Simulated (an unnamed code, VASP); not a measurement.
## Sr4AgRu: VASP beside the unnamed code

```xyz
6
Lattice="5.5079 0.0000 0.0000 -2.7540 4.7700 0.0000 0.0000 0.0000 6.9588" Properties=species:S:1:pos:R:3 pbc="T T T"
Sr    0.0000    3.1800    5.3119
Sr    0.0000    3.1800    1.6469
Sr    2.7540    1.5900    1.6469
Sr    2.7540    1.5900    5.3119
Ag    0.0000    0.0000    3.4794
Ru    0.0000    0.0000    0.0000
```

Alike in both runs: functional PBE; k mesh 6 × 6 × 2; occupations gaussian, width 0.1 eV; no spin polarisation.

The unnamed code relaxed the structure, and its values are those at the end. VASP's run is a single point on that final structure, the one shown.

|  | VASP | unnamed code |
| --- | --- | --- |
| version | VASP 6.6.1 | unnamed code |
| potentials or method | VASP PAW PBE potentials, release 64 (Sr_sv, Ag, Ru_pv) | scalar-relativistic, plane waves, PAW |
| plane-wave cutoff (eV) | 520 | 420 |
| valence electrons in the cell | 65 | 75 |

```csv
,VASP,unnamed code,unnamed code less VASP
gap on the k mesh at the Fermi level (eV),none,none,-
pressure (GPa),0.1,0.0,-0.11
rms of the force components (eV/Å),0.018,0.016,-0.0016
```

A gap of «none» marks a metal or a gap that the smearing closes. VASP's potentials hold 65 valence electrons a cell and the unnamed code's 75, so a difference there can come from the potentials and not from the codes.

The k mesh is coarse, so the values compare programs but aren't converged.

How long it took:

|  | VASP | unnamed code |
| --- | --- | --- |
| wall time | not given | 46 s |
| run on | 1 core | 1 thread |
| processor | Intel Xeon Platinum 8488C (Sapphire Rapids) | Intel Xeon 6975P-C (Granite Rapids) |
| launch command | `mpirun -np 1 vasp_std > vasp.out` | `dft run input.yaml --threads 1 --pin off --max-ram 2560MiB --backend cpu --events-out ev --progress --plain --runs-dir out` |

Each run was timed once on a shared host, so it is rough. The unnamed code's time covers its whole relaxation, of 9 steps. The unnamed code was a development build.
